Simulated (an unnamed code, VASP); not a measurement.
## One calculation of AgI, two programs

INCAR

```
ALGO     = Normal         # electronic algorithm
EDIFF    = 1E-6           # SCF threshold, eV
ENCUT    = 500            # plane-wave cutoff, eV
GGA      = PS             # functional
GGA_COMPAT= F            
ISIF     = 2              # what is computed and relaxed
ISMEAR   = -1             # smearing method
LASPH    = T              # aspherical terms in the spheres
LCHARG   = T              # write CHGCAR
LDAU     = T              # DFT+U
LDAUJ    = 0 0          
LDAUL    = -1 2           # shell
LDAUPRINT= 1            
LDAUTYPE = 2            
LDAUU    = 0 6            # U, eV
LELF     = T              # ELF
LMAXMIX  = 4              # l up to which the mixer works
LREAL    = F              # projectors in reciprocal space
LVHAR    = T            
LWAVE    = F              # write WAVECAR
NBANDS   = 26             # bands
NELM     = 200            # most SCF steps
PREC     = Accurate       # precision mode
SIGMA    = 0.05           # smearing width, eV
```

The input KPOINTS:

```
k-points
0
Gamma
  7 7 4
```

Contents of POSCAR:

```
AgI
1.0
    4.5900000000      0.0000000000      0.0000000000
   -2.2950000000      3.9750566034      0.0000000000
    0.0000000000      0.0000000000      7.5200000000
I Ag
2 2
Direct
    0.3333333333      0.6666666667      0.5000000000
    0.6666666667      0.3333333333      0.0000000000
    0.3333333333      0.6666666667      0.1300000000
    0.6666666667      0.3333333333      0.6300000000
```

The input input.yaml:

```yaml
crystal:
  lattice:
    - [4.59, 0.0, 0.0]
    - [-2.295, 3.9750566034, 0.0]
    - [0.0, 0.0, 7.52]
  atoms:
    - { symbol: I, position: [0.3333333333, 0.6666666667, 0.5] }
    - { symbol: I, position: [0.6666666667, 0.3333333333, 0.0] }
    - { symbol: Ag, position: [0.3333333333, 0.6666666667, 0.13] }
    - { symbol: Ag, position: [0.6666666667, 0.3333333333, 0.63] }
kpoints:
  mp_grid: { grid: [7, 7, 4] }
scf:
  occupations: { method: fermi_dirac, width: 0.05 }
hamiltonian:
  xc: pbesol
  pseudopotentials: { kind: all_electron, lapw: { basis_error: 0.002 } }
  hubbard:
    sites: [{ species: Ag, l: d, u_eff: 6 }]
    double_counting: fll
    projectors: ortho-atomic
output:
  forces: true
  stress: true
  eigenvalues: true
  dos: { projected: false, de: 0.2, e_range: [-20, 6] }
  hubbard: {}
```

Alike in both runs: functional PBEsol; k mesh 7 × 7 × 4; occupations fermi-dirac, width 0.05 eV; no spin polarisation; Hubbard terms Ag d U = 6.0 eV.

```csv
,VASP,unnamed code
version,VASP 6.6.1,unnamed code
potentials or method,"VASP PAW PBE potentials, release 64 (I, Ag), cutoff 500 eV","all-electron LAPW, scalar-relativistic"
task,single point,density of states
```

|  | VASP | unnamed code | unnamed code less VASP |
| --- | --- | --- | --- |
| gap on the k mesh at the Fermi level (eV) | 1.94 | 1.82 | -0.114 |
| least direct gap on the mesh (eV) | 1.94 | 1.82 | -0.114 |
| pressure (GPa) | -0.5 | 0.1 | +0.61 |
| traceless stress, the component that is largest in VASP (GPa) | 0.29 | 0.38 | +0.087 |
| rms of the force components (eV/Å) | 0.046 | 0.055 | +0.0094 |

VASP's potentials were made for PBE, not for PBEsol. The programs project onto different local orbitals, so the same U acts differently, and such runs can settle in different states. Atom by atom the forces differ by 0.009 eV/Å (rms over components). The unnamed code ran all-electron here, and VASP with PAW potentials.

Neither program's run includes spin-orbit coupling. Noted on the unnamed code's run: U is the effective U less J, on atomic orbitals that reach past the spheres.

How long it took:

- unnamed code: 65 s of wall time on 2 threads of an Intel Xeon at 2.5 GHz (Skylake/Cascade Lake), started by `dft run input.yaml --threads 2 --pin off --max-ram 8192MiB --backend cpu --events-out ev --progress --plain --runs-dir out`.

Each time is that of a single run on a host shared with other jobs, which can slow it. A time includes anything else that the run computed. The unnamed code was a development build.
